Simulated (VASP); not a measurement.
LaAl2Cl: single point with PBE

LaAl2Cl:

```
La Al Cl
1.0
     4.60122    0.00000    0.00000
    -2.30061    3.98478    0.00000
     0.00000    0.00000    4.78660
La Al Cl
1 2 1
Cartesian
  0.0000 0.0000 0.0000
  0.0000 2.6565 2.3933
  2.3006 1.3283 2.3933
  0.0000 0.0000 2.3933
```

The cell was generated, and may not be a known phase.

```json
{"Program": "VASP 6.6.1", "Task": "single point", "Functional": "PBE", "Potentials or basis": "VASP PAW PBE potentials, release 64 (La, Al, Cl)", "Cutoff": "500 eV", "k mesh": "6 × 6 × 4", "Occupations": "gaussian, width 0.1 eV", "Spin": "no spin polarisation", "Dipole correction": "no", "Further INCAR settings": "ALGO = Normal; EDIFF = 1e-06; NBANDS = 20"}
```

- Pressure: 18.4 GPa
- Band gap on the k mesh: zero (bands 12 and 13 overlap by 1.50 eV)

Stress tensor (GPa, compression positive):
```
 7.61  0.00  0.00
 0.00  7.61  0.00
 0.00  0.00 39.90
```

Levels at points of the mesh, in eV from the Fermi level:
```tsv
k point	band 8	band 9	band 10	band 11	band 12	band 13	band 14	band 15	band 16	band 17
(0.00, 0.00, 0.00)	-6.62	-4.05	-1.77	-1.77	-0.48	0.58	0.82	0.82	1.00	2.21
(0.50, 0.00, 0.00)	-4.69	-3.97	-1.95	-1.89	0.26	1.11	1.23	1.51	2.29	2.42
(0.00, 0.00, 0.50)	-7.82	-6.07	-3.13	-1.25	-1.25	1.14	1.14	1.56	1.88	1.99
(0.50, 0.00, 0.50)	-8.00	-4.12	-1.42	-1.28	-1.03	1.58	1.65	1.88	1.97	2.17
```

It took 75 s on 1 thread of Intel Xeon 8481C (shared host), peak memory 0.23 GiB.

Caveat: the stress differs along the axes, from 8 to 40 GPa; spin-orbit coupling is left out, which moves the levels of the heavy elements.
